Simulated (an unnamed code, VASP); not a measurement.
Two plane-wave programs on CdSe

```xyz
4
Lattice="4.3407 0.0000 0.0000 -2.1704 3.7592 0.0000 0.0000 0.0000 6.9436" Properties=species:S:1:pos:R:3 pbc="T T T"
Cd    0.0000    2.5061    0.0162
Cd    2.1704    1.2531    3.4880
Se    0.0000    2.5061    2.6571
Se    2.1704    1.2531    6.1289
```

Change from the starting cell: uniaxial_z strain -1.9%.

Alike in both runs: task single point; functional r2SCAN; k mesh 12 × 12 × 4; no spin polarisation.

```csv
,VASP,unnamed code
version,VASP 6.6.1,unnamed code
potentials or method,"VASP PAW PBE potentials, release 64 (Cd, Se)","plane waves, PAW"
plane-wave cutoff (eV),520,500
occupations,"gaussian, width 0.01 eV",fixed
valence electrons in the cell,36,72
```

```tsv
	VASP	unnamed code	unnamed code less VASP
gap on the k mesh at the Fermi level (eV)	1.15	1.16	+0.012
pressure (GPa)	1.3	1.0	-0.27
traceless stress, the component that is largest in VASP (GPa)	0.56	0.55	-0.008
```

VASP's potentials were made for PBE, not for r2SCAN. VASP's potentials hold 36 valence electrons a cell and the unnamed code's 72, so a difference there can come from the potentials and not from the codes.

Cost of the runs:

|  | VASP | unnamed code |
| --- | --- | --- |
| wall time | not given | 14 s |
| run on | 1 core | 4 threads |
| processor | Intel Xeon Platinum 8488C (Sapphire Rapids) | Arm Neoverse V2 |
| launch command | `mpirun -np 1 vasp_std > vasp.out` | `dft run input.yaml --threads 4 --pin off --max-ram 4608MiB --backend cpu --events-out ev --progress --plain --runs-dir out` |

Each time is that of a single run on a shared host, so it is rough. A time includes anything else that the run computed. The unnamed code was a development build. These times show the scale of the cost.
